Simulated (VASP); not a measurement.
# GaSb in VASP: a series of runs, part 2 of 2

VASP 6.6.1. Earlier steps stand in the parts before.

### Step 4. Single point, PBE+D3(BJ) (layers slid over each other)

File INCAR:

```
  PREC = Accurate
  ENCUT = 400
  EDIFF = 1E-6
  ISMEAR = 0
  SIGMA = 0.05
  LREAL = F
  LASPH = T
  NELM = 120
  ALGO = Normal
  ISIF = 2
  LWAVE = F
  LCHARG = F
  LDIPOL = T
  IDIPOL = 3
  DIPOL = 0.5 0.5 0.390
  GGA = PE
  IVDW = 12
  NBANDS = 26
  GGA_COMPAT = F
  NELMDL = -8
```

File KPOINTS:

```
regular mesh
0
Gamma
  6 6 1
```

File POSCAR:

```
GaSb
1.0
    4.3491655765      0.0000000000      0.0000000000
   -2.1745827882      3.7664878745      0.0000000000
    0.0000000000      0.0000000000     18.9102903910
Ga Sb
2 2
Direct
    0.3333333333      0.6666666667      0.2752546411
    0.8888888889      1.2222222222      0.5425770932
    0.6666666667      0.3333333333      0.2379656741
    1.2222222222      0.8888888889      0.5052881261
```

Potentials or basis: VASP PAW PBE potentials, release 64 (Ga_d, Sb).

The run is started by

```
$ cat potpaw_PBE.64/Ga_d/POTCAR potpaw_PBE.64/Sb/POTCAR > POTCAR
$ mpirun -np 1 vasp_std > vasp.out
```

OUTCAR:

```text
PREC = Accurate
   ENCUT = 400
   EDIFF = 1E-6
   ISMEAR = 0
   LREAL = F
   LASPH = T
   NELM = 120
   ISIF = 2
   GGA = PE
   IVDW = 12
   NELMDL = -8
 IVDW          = 12

 ion  position               nearest neighbor table
   1  0.333  0.667  0.275-   3 2.61   3 2.61   3 2.61
   2  0.889  0.222  0.543-   4 2.61   4 2.61   4 2.61
   3  0.667  0.333  0.238-   1 2.61   1 2.61   1 2.61
   4  0.222  0.889  0.505-   2 2.61   2 2.61   2 2.61

  LATTYP: Found a hexagonal cell.
 ALAT       =     4.3491655765
 C/A-ratio  =     4.3480272384
[... 779 lines left out ...]
  --------------------------------------------------------------------------------------
  -------------------------------------------------------------------------------------
  Total      -0.15031    -0.12813    -0.73602     0.02963    -0.06586     0.04909
  in kB      -0.77741    -0.66271    -3.80681     0.15326    -0.34061     0.25392
  external pressure =       -1.75 kB  Pullay stress =        0.00 kB

 VOLUME and BASIS-vectors are now :
 -----------------------------------------------------------------------------
  energy-cutoff  :      400.00
  volume of cell :      309.77
      direct lattice vectors                 reciprocal lattice vectors
     4.349165576  0.000000000  0.000000000     0.229929163  0.132749664  0.000000000
    -2.174582788  3.766487875  0.000000000     0.000000000  0.265499328  0.000000000
     0.000000000  0.000000000 18.910290391     0.000000000  0.000000000  0.052881261

 POSITION                                       TOTAL-FORCE (eV/Angst)
 -----------------------------------------------------------------------------------
     -0.00000      2.51099      5.20515        -0.011359      0.005509      0.118394
      3.38268      0.83700     10.26029        -0.006281      0.009137     -0.003477
      2.17458      1.25550      4.50000        -0.000894      0.009078      0.018941
     -0.96648      3.34799      9.55515         0.018535     -0.023725     -0.133858
 -----------------------------------------------------------------------------------
    total drift:                                0.000250      0.000768     -0.002126

  FREE ENERGIE OF THE ION-ELECTRON SYSTEM (eV)
  ---------------------------------------------------
  free  energy   TOTEN  =       -13.8941798758 eV

  energy  without entropy=      -13.8941798746  energy(sigma->0) =      -13.89417988

 vacuum level on the upper side and lower side of the slab         2.843         3.889
```

stdout:

```text
POSCAR found type information on POSCAR GaSb
 POSCAR found :  2 types and       4 ions
 scaLAPACK will be used
 LDA part: xc-table for (Slater+PW92), standard interpolation
 POSCAR, INCAR and KPOINTS ok, starting setup
 FFT: planning ... GRIDC
 FFT: planning ... GRID_SOFT
 FFT: planning ... GRID
 WAVECAR not read
 entering main loop
```

Run time: 2.3 min. Hardware: 1 thread of Intel Xeon Platinum 8488C (Sapphire Rapids), shared host; peak memory 0.34 GiB.

What came out:

* Free energy: -13.8942 eV
* Largest force: 0.137 eV/Å
* Band gap on the k mesh: 0.38 eV
* Dispersion energy per atom: -0.176 eV

Forces on the atoms (eV/Å):
```
Ga  -0.011  0.006  0.118
Ga  -0.006  0.009 -0.003
Sb  -0.001  0.009  0.019
Sb   0.019 -0.024 -0.134
```

Levels at points of the mesh, in eV from the valence-band top:
```tsv
k point	band 16	band 17	band 18	band 19	band 20	band 21
(0.00, 0.00, 0.00)	-0.54	0.00	0.00	0.38	0.92	2.28
(0.50, 0.00, 0.00)	-1.34	-1.16	-0.61	0.72	1.32	1.76
(0.00, 0.50, 0.00)	-1.34	-1.15	-0.61	0.68	1.35	1.76
(0.50, 0.50, 0.00)	-1.34	-1.23	-0.51	0.70	1.29	1.75
```

Caveat: the cell differs from its parent crystal (layers slid over each other); semilocal functionals underestimate gaps, and a narrow one can read as zero; spin-orbit coupling is left out, which moves the levels of the heavy elements.

### Step 5. Single point, PBE+D3(BJ) (layers slid over each other)

File INCAR:

```
ALGO = Normal ; DIPOL = 0.5 0.5 0.390
EDIFF = 1E-6 ; ENCUT = 400
GGA = PE ; GGA_COMPAT = F
IDIPOL = 3 ; ISIF = 2
ISMEAR = 0 ; IVDW = 12
LASPH = T ; LCHARG = T
LDIPOL = T ; LELF = T
LREAL = F ; LVACPOTAV = T
LVHAR = T ; LWAVE = F
NBANDS = 26 ; NELM = 120
NELMDL = -8 ; PREC = Accurate
SIGMA = 0.05
```

File KPOINTS:

```
k-points
0
Gamma
  6 6 1
```

File POSCAR:

```
GaSb
1.0
    4.3491655765      0.0000000000      0.0000000000
   -2.1745827882      3.7664878745      0.0000000000
    0.0000000000      0.0000000000     18.9102903910
Ga Sb
2 2
Direct
    0.3333333333      0.6666666667      0.2752546411
    0.1111111111      1.4444444444      0.5425770932
    0.6666666667      0.3333333333      0.2379656741
    0.4444444444      1.1111111111      0.5052881261
```

The run is started by

```
$ cat potpaw_PBE.64/Ga_d/POTCAR potpaw_PBE.64/Sb/POTCAR > POTCAR
$ mpirun -np 1 vasp_std > vasp.out
```

Run time: 2.7 min. Hardware: 1 thread of Intel Xeon Platinum 8488C (Sapphire Rapids), shared host; peak memory 0.35 GiB.

It converged, with:

```
Free energy                : -13.8785 eV
Largest force              : 0.118 eV/Å
Band gap on the k mesh     : 0.41 eV (least direct gap 0.42 eV)
Dispersion energy per atom : -0.176 eV
```

Forces on the atoms (eV/Å):
```
Ga  -0.006  0.000  0.093
Ga   0.001  0.014  0.011
Sb   0.010  0.022  0.009
Sb  -0.005 -0.035 -0.112
```

Levels at points of the mesh, in eV from the valence-band top:
| k point | band 14 | band 15 | band 16 | band 17 | band 18 | band 19 | band 20 | band 21 | band 22 | band 23 |
| --- | --- | --- | --- | --- | --- | --- | --- | --- | --- | --- |
| (0.00, 0.00, 0.00) | -2.44 | -0.51 | -0.51 | -0.01 | -0.01 | 0.41 | 0.91 | 2.33 | 3.52 | 3.70 |
| (0.50, 0.00, 0.00) | -5.75 | -1.85 | -1.35 | -1.17 | -0.56 | 0.79 | 1.24 | 1.81 | 2.30 | 5.24 |
| (0.00, 0.50, 0.00) | -5.75 | -1.85 | -1.35 | -1.14 | -0.56 | 0.65 | 1.36 | 1.80 | 2.33 | 5.00 |
| (0.50, 0.50, 0.00) | -5.75 | -1.85 | -1.35 | -1.18 | -0.52 | 0.71 | 1.29 | 1.80 | 2.30 | 5.12 |

Caveat: the cell differs from its parent crystal (layers slid over each other); semilocal functionals underestimate gaps, and a narrow one can read as zero; spin-orbit coupling is left out, which moves the levels of the heavy elements.

### Step 6. Single point, PBE+D3(BJ) (layers slid over each other)

File INCAR:

```
SYSTEM = GaSb
  ALGO = Normal
  DIPOL = 0.5 0.5 0.390
  EDIFF = 1E-6
  ENCUT = 400
  GGA = PE
  GGA_COMPAT = .False.
  IDIPOL = 3
  ISIF = 2
  ISMEAR = 0
  IVDW = 12
  LASPH = .True.
  LCHARG = .False.
  LDIPOL = .True.
  LREAL = .False.
  LWAVE = .False.
  NBANDS = 26
  NELM = 120
  NELMDL = -8
  PREC = Accurate
  SIGMA = 0.05
```

File KPOINTS:

```
k-points
0
Gamma
  6 6 1
  0 0 0
```

File POSCAR:

```
GaSb
1.0
    4.3491655765      0.0000000000      0.0000000000
   -2.1745827882      3.7664878745      0.0000000000
    0.0000000000      0.0000000000     18.9102903910
Ga Sb
2 2
Direct
    0.3333333333      0.6666666667      0.2752546411
    0.4444444444      1.1111111111      0.5425770932
    0.6666666667      0.3333333333      0.2379656741
    0.7777777778      0.7777777778      0.5052881261
```

Potentials or basis: VASP PAW PBE potentials, release 64 (Ga_d, Sb).

The run is started by

```
$ cat potpaw_PBE.64/Ga_d/POTCAR potpaw_PBE.64/Sb/POTCAR > POTCAR
$ mpirun -np 1 vasp_std > vasp.out
```

OUTCAR:

```text
SYSTEM = GaSb
   EDIFF = 1E-6
   ENCUT = 400
   GGA = PE
   ISIF = 2
   ISMEAR = 0
   IVDW = 12
   LASPH = .True.
   LREAL = .False.
   NELM = 120
   NELMDL = -8
   PREC = Accurate
 IVDW          = 12

 ion  position               nearest neighbor table
   1  0.333  0.667  0.275-   3 2.61   3 2.61   3 2.61
   2  0.444  0.111  0.543-   4 2.61   4 2.61   4 2.61
   3  0.667  0.333  0.238-   1 2.61   1 2.61   1 2.61
   4  0.778  0.778  0.505-   2 2.61   2 2.61   2 2.61

  LATTYP: Found a hexagonal cell.
 ALAT       =     4.3491655765
 C/A-ratio  =     4.3480272384

  Lattice vectors:

 A1 = (   4.3491655765,   0.0000000000,   0.0000000000)
 A2 = (  -2.1745827882,   3.7664878745,   0.0000000000)
 A3 = (   0.0000000000,   0.0000000000,  18.9102903910)

Analysis of symmetry for initial positions (statically):
=====================================================================
 Subroutine PRICEL returns:
 Original cell was already a primitive cell.

 Routine SETGRP: Setting up the symmetry group for a
 hexagonal supercell.

 Subroutine GETGRP returns: Found  1 space group operations
 (whereof  1 operations were pure point group operations)
 out of a pool of 24 trial point group operations.

The static configuration has the point symmetry C_1 .

Analysis of symmetry for dynamics (positions and initial velocities):
=====================================================================
 Subroutine PRICEL returns:
 Original cell was already a primitive cell.

 Routine SETGRP: Setting up the symmetry group for a
 hexagonal supercell.

 Subroutine GETGRP returns: Found  1 space group operations
 (whereof  1 operations were pure point group operations)
 out of a pool of 24 trial point group operations.

The dynamic configuration has the point symmetry C_1 .

 Subroutine INISYM returns: Found  1 space group operations
 (whereof  1 operations are pure point group operations),
[... 118 lines left out ...]
  Thomas-Fermi vector in A             =   1.905907
   LORBIT       =      0    0 simple, 1 ext, 2 COOP (PROOUT), +10 PAW based schemes
   GGA     = PE    functional components
   LHFCALC =     F    Hartree Fock is set to
   AEXX    =    0.0000 exact exchange contribution
   IVDW    =    12    specifies the selected vdW correction
   LEPSILON=     F    determine dielectric tensor
   LRPA    =     F    only Hartree local field effects (RPA)
 non-spin polarized calculation
 Gauss-broadening in eV      SIGMA  =   0.05
  energy-cutoff  :      400.00
  volume of cell :      309.77
 maximum number of plane-waves:      5661
   NGX = 15   NGY = 15   NGZ = 61

 number of electron      36.0000005 magnetization

 dipolmoment           0.000000      0.000000     -0.089365 electrons x Angstroem

 Free energy of the ion-electron system (eV)
  ---------------------------------------------------
  ext. energy  EPLUGINS =         0.00000000
  ---------------------------------------------------
  free energy    TOTEN  =       -13.18047127 eV

  energy without entropy =      -13.18047127  energy(sigma->0) =      -13.18047127

 E-fermi :  -1.0535     XC(G=0):  -4.3078

 val. band max:       -1.2679036859   @ k =   0.0000   0.0000   0.0000
 cond. band min:      -0.8338915719   @ k =   0.0000   0.0000   0.0000
 fundamental gap:      0.4340121140
 Fermi energy:        -1.0535232497

 k-point     1 :       0.0000    0.0000    0.0000
  band No.  band energies     occupation
      1     -16.3359      2.00000
      2     -16.2809      2.00000
      3     -16.2808      2.00000
      4     -16.2165      2.00000
      5     -16.2162      2.00000
      6     -15.8511      2.00000
[... 569 lines left out ...]
     25       4.6808      0.00000
     26       4.8791      0.00000

------------------------ aborting loop because EDIFF is reached ----------------------------------------

 vacuum level on the upper side and lower side of the slab       (xc-potential included)        -0.485         0.465

 Edisp (eV)   -0.70581

 E8    (eV) :    -0.3376

  FORCE on cell =-STRESS in cart. coord.  units (eV):
  Direction    XX          YY          ZZ          XY          YZ          ZX
  --------------------------------------------------------------------------------------
  -------------------------------------------------------------------------------------
  Total      -0.18198    -0.13276    -0.66098    -0.01582     0.02082    -0.05324
  in kB      -0.94123    -0.68664    -3.41869    -0.08182     0.10770    -0.27538
  external pressure =       -1.68 kB  Pullay stress =        0.00 kB

 VOLUME and BASIS-vectors are now :
 -----------------------------------------------------------------------------
  energy-cutoff  :      400.00
  volume of cell :      309.77
      direct lattice vectors                 reciprocal lattice vectors
     4.349165576  0.000000000  0.000000000     0.229929163  0.132749664  0.000000000
    -2.174582788  3.766487875  0.000000000     0.000000000  0.265499328  0.000000000
     0.000000000  0.000000000 18.910290391     0.000000000  0.000000000  0.052881261

 POSITION                                       TOTAL-FORCE (eV/Angst)
 -----------------------------------------------------------------------------------
     -0.00000      2.51099      5.20515         0.006548      0.008547      0.101501
      1.69134      0.41850     10.26029         0.008358     -0.003336     -0.001167
      2.17458      1.25550      4.50000         0.005043     -0.011191      0.018707
      1.69134      2.92949      9.55515        -0.019949      0.005979     -0.119041
 -----------------------------------------------------------------------------------
    total drift:                                0.001581     -0.001311     -0.002239

  FREE ENERGIE OF THE ION-ELECTRON SYSTEM (eV)
  ---------------------------------------------------
  free  energy   TOTEN  =       -13.8862831256 eV

  energy  without entropy=      -13.8862831256  energy(sigma->0) =      -13.88628313

 vacuum level on the upper side and lower side of the slab         2.873         3.858
```

OSZICAR:

```text
N       E                     dE             d eps       ncg     rms          rms(c)
DAV:   1     0.185188956730E+03    0.18519E+03   -0.13633E+04  1144   0.103E+03
DAV:   2     0.347309797008E+01   -0.18172E+03   -0.17637E+03  1240   0.243E+02
DAV:   3    -0.128715713172E+02   -0.16345E+02   -0.16247E+02  1286   0.830E+01
[... 15 lines left out ...]
DAV:  19    -0.131804086505E+02   -0.92482E-04   -0.43492E-06  1058   0.715E-03    0.195E-03
DAV:  20    -0.131804503538E+02   -0.41703E-04   -0.14860E-06   914   0.327E-03    0.134E-03
DAV:  21    -0.131804675269E+02   -0.17173E-04   -0.65419E-07   970   0.228E-03    0.669E-04
DAV:  22    -0.131804706238E+02   -0.30969E-05   -0.13056E-07   836   0.128E-03    0.230E-04
DAV:  23    -0.131804712703E+02   -0.64653E-06   -0.11569E-07   852   0.100E-03
   1 F= -.13886283E+02 E0= -.13886283E+02  d E =-.183872E-10
```

It took 2.5 min on 1 thread of Intel Xeon Platinum 8488C (Sapphire Rapids), shared host; peak memory 0.34 GiB.

Results:

```
Free energy                : -13.8863 eV
Largest force              : 0.121 eV/Å
Band gap on the k mesh     : 0.43 eV
Dispersion energy per atom : -0.176 eV
```

Forces in eV/Å, atoms in the order of the input:
```
Ga   0.007  0.009  0.102
Ga   0.008 -0.003 -0.001
Sb   0.005 -0.011  0.019
Sb  -0.020  0.006 -0.119
```

Caveat: the cell differs from its parent crystal (layers slid over each other); semilocal functionals underestimate gaps, and a narrow one can read as zero; spin-orbit coupling is left out, which moves the levels of the heavy elements.

### Step 7. Overview

| cell | gap on the mesh (eV) | largest force (eV/Å) |
| --- | --- | --- |
| as given, atomic positions A | 0.47 | 0.11 |
| as given, atomic positions B | 0.37 | 0.14 |
| as given, atomic positions C | 0.38 | 0.14 |
| as given, atomic positions D | 0.41 | 0.12 |
| as given, atomic positions E | 0.43 | 0.12 |

Alike in all rows: task single point; level PBE+D3(BJ); potentials or basis VASP PAW PBE potentials, release 64 (Ga_d, Sb); no spin polarisation; k mesh 6 × 6 × 1; cutoff (eV) 400; smearing gaussian 0.05 eV.

Caveats: semilocal functionals underestimate gaps, and a narrow one can read as zero; spin-orbit coupling is left out, which moves the levels of the heavy elements.

Absolute energies hang on the potentials; compare differences alone.
